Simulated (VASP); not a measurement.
**BeH2: single point with PBE**

The system is BeH2.

```
Be H
1.0
    -2.38766    2.38766    2.38766
     2.38766   -2.38766    2.38766
     2.38766    2.38766   -2.38766
Be H
3 6
Cartesian
  0.0000 2.3877 0.0000
  0.0000 0.0000 2.3877
  2.3877 0.0000 0.0000
  1.1938 0.0000 2.3877
  1.1938 2.3877 0.0000
  2.3877 0.0000 1.1938
  0.0000 2.3877 1.1938
  2.3877 1.1938 0.0000
  0.0000 1.1938 2.3877
```

```
Program                : VASP 6.6.1
Task                   : single point
Functional             : PBE
Potentials or basis    : VASP PAW PBE potentials, release 64 (Be, H)
Cutoff                 : 600 eV
k mesh                 : 6 × 6 × 6
Occupations            : gaussian, width 0.1 eV
Spin                   : no spin polarisation
Dipole correction      : no
Further INCAR settings : ALGO = Normal; EDIFF = 1e-06; NBANDS = 16
```

```
Pressure               : 58.5 GPa
Band gap on the k mesh : zero (band 6 reaches 4.21 eV, above the bottom of band 7 at 0.93 eV)
```

Levels at points of the mesh, in eV from the Fermi level:
```tsv
k point	band 4	band 5	band 6	band 7	band 8	band 9
(0.00, 0.00, 0.00)	-6.86	-1.77	-1.77	3.52	3.52	3.52
(0.50, 0.00, 0.00)	-6.26	-2.95	-0.52	-0.09	1.56	6.36
(0.50, 0.50, 0.50)	-7.76	-7.76	1.29	3.54	3.54	3.54
```

Run time: 42 s on 1 thread of Intel Xeon 8259CL, on a shared host, peak memory 0.2 GiB.
